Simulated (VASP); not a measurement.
## Os: electric field gradients with PBEsol

Crystal: Os.

```
Os
1.0
     2.73410   -0.02734   -0.02734
    -1.39073    2.38147   -0.01001
    -0.04320   -0.04320    4.31970
Os
2
Direct
  0.33333 0.66667 0.25000
  0.66667 0.33333 0.75000
```

This cell differs from its parent crystal: equal xy, yz and zx shear strains of -2 %.

```
Program                : VASP 6.6.1
Task                   : electric field gradients
Functional             : PBEsol
Potentials or basis    : VASP PAW PBE potentials, release 64 (Os)
Cutoff                 : 520 eV
k mesh                 : 17 × 17 × 10
Occupations            : fermi-dirac, width 0.08 eV
Spin                   : no spin polarisation
Dipole correction      : no
Further INCAR settings : ALGO = Normal; EDIFF = 1e-08; NBANDS = 15
```

```json
{
 "Pressure": "-1.8 GPa",
 "Largest force": "0.066 eV/Å",
 "Band gap on the k mesh": "zero (bands 8 and 9 overlap by 4.00 eV)",
 "Largest electric field gradient by atom": "Os -91.2 V/Å²"
}
```

Forces on the atoms (eV/Å):
```
Os   0.064  0.002  0.017
Os  -0.064 -0.002 -0.017
```

Stress tensor (GPa, compression positive):
```
-1.77  5.67  5.42
 5.67 -1.50  5.42
 5.42  5.42 -2.11
```

Levels at points of the mesh, in eV from the Fermi level:
| k point | band 5 | band 6 | band 7 | band 8 | band 9 | band 10 | band 11 | band 12 |
| --- | --- | --- | --- | --- | --- | --- | --- | --- |
| (0.00, 0.00, 0.00) | -2.88 | -2.46 | -2.07 | -1.65 | -1.51 | -0.03 | 1.59 | 1.71 |
| (0.00, 0.00, 0.50) | -3.50 | -3.48 | -3.08 | -3.05 | 0.61 | 0.71 | 1.03 | 1.11 |

Electric field gradients, principal values (V/Å²):
| atom | least | middle | greatest (by size) |
| --- | --- | --- | --- |
| 1 Os | 27.370 | 63.837 | -91.206 |
| 2 Os | 27.370 | 63.837 | -91.206 |

Run time: 13 min on 1 thread of AMD EPYC (Zen 3), on a shared host, peak memory 0.56 GiB.

Caveat: the cell differs from its parent crystal (equal xy, yz and zx shear strains of -2 %); without QUAD_EFG the Cq values of the log hold for a quadrupole moment of 1 mb, not for the nuclei; the PAW data sets were made with another functional, which shifts forces and pressure a little; spin-orbit coupling is left out, which moves the levels of the heavy elements.
